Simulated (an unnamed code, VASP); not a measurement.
# One calculation of Ge5Pd, two programs

```xyz
6
Lattice="3.1708 0.0000 0.0000 -1.5854 2.7460 0.0000 0.0000 0.0000 16.0230" Properties=species:S:1:pos:R:3 pbc="T T T"
Ge    1.5854    0.9153   13.3784
Ge    0.0000    0.0000   10.6925
Ge    1.5854    0.9153    8.0115
Ge    0.0000    0.0000    5.3305
Ge    1.5854    0.9153    2.6446
Pd    0.0000    0.0000    0.0000
```

Change from the starting cell: species swapped into the Mg5Cd type (P-6m2, No. 187).

Alike in both runs: task relaxation of cell and atoms; functional PBE; k mesh 6 × 6 × 1; occupations gaussian, width 0.1 eV; no spin polarisation.

|  | VASP | unnamed code |
| --- | --- | --- |
| version | VASP 6.6.1 | unnamed code |
| potentials or method | VASP PAW PBE potentials, release 64 (Ge_d, Pd_sv_GW) | scalar-relativistic, plane waves, PAW |
| plane-wave cutoff (eV) | 630 | 420 |
| valence electrons in the cell | 88 | 88 |

|  | VASP | unnamed code | unnamed code less VASP |
| --- | --- | --- | --- |
| gap on the k mesh at the Fermi level, each at its own relaxed structure (eV) | none | none | - |
| relaxed volume (Å³/atom) | 18.53 | 18.92 | +0.388 |
| relaxed length of the cell vector where the two differ most in proportion (Å) | 12.811 | 15.979 | +3.1687 |

A gap of «none» marks a metal or a gap that the smearing closes. One of these differences is far larger than is usual between the two programs; its cause wasn't traced.

The k mesh is coarse, so the values compare programs but aren't converged. Noted on VASP's run: the volume moved by over 15 %.

How long it took:

- unnamed code: 53 s of wall time on 1 thread of an Arm Neoverse V1, started by `dft run input.yaml --threads 1 --pin off --max-ram 2560MiB --backend cpu --events-out ev --progress --plain --runs-dir out`.

Each run was timed once on a host shared with other jobs, which can slow it. The unnamed code's time covers its whole relaxation, of 10 steps. The unnamed code was a development build. These times show the scale of the cost.
